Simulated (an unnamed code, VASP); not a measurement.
Two plane-wave programs on Sc4InSb

```
CELL_PARAMETERS angstrom
0.00000 4.17426 4.17426
4.17426 0.00000 4.17426
4.17426 4.17426 0.00000
ATOMIC_POSITIONS crystal
Sc 0.62533 0.62533 0.12402
Sc 0.62533 0.12402 0.62533
Sc 0.12402 0.62533 0.62533
Sc 0.62533 0.62533 0.62533
In 0.00000 0.00000 0.00000
Sb 0.25000 0.25000 0.25000
```

Change from the starting cell: species swapped into the ErCu4Ag type (F-43m, No. 216).

Alike in both runs: task relaxation of cell and atoms; functional PBE; k mesh 8 × 8 × 8; occupations gaussian, width 0.1 eV; no spin polarisation.

```csv
,VASP,unnamed code
version,VASP 6.6.1,unnamed code
potentials or method,"VASP PAW PBE potentials, release 64 (Sc_sv, In_d, Sb)","scalar-relativistic, plane waves, PAW"
plane-wave cutoff (eV),600,420
valence electrons in the cell,62,72
```

VASP gave:

* gap on the k mesh at the Fermi level, each at its own relaxed structure (eV): none
* relaxed volume (Å³/atom): 24.27
* relaxed length of the cell vector where the two differ most in proportion (Å): 5.906

**Question.** What did the unnamed code give for the same quantities?

**Answer.** gap on the k mesh at the Fermi level, each at its own relaxed structure (eV): none; relaxed volume (Å³/atom): 24.22; relaxed length of the cell vector where the two differ most in proportion (Å): 5.902.

A gap of «none» marks a metal or a gap that the smearing closes. VASP's potentials hold 62 valence electrons a cell and the unnamed code's 72, so a difference there can come from the potentials and not from the codes.

Neither program's run includes spin-orbit coupling.

Run times:

|  | VASP | unnamed code |
| --- | --- | --- |
| wall time | not given | 99 s |
| run on | 1 core | 1 thread |
| processor | Intel Xeon Platinum 8488C (Sapphire Rapids) | Arm Neoverse V1 |
| launch command | `mpirun -np 1 vasp_std > vasp.out` | `dft run input.yaml --threads 1 --pin off --max-ram 2560MiB --backend cpu --events-out ev --progress --plain --runs-dir out` |

Each time is that of a single run on a shared host, so it is rough. The unnamed code's time covers its whole relaxation, of 4 steps. The unnamed code was a development build.
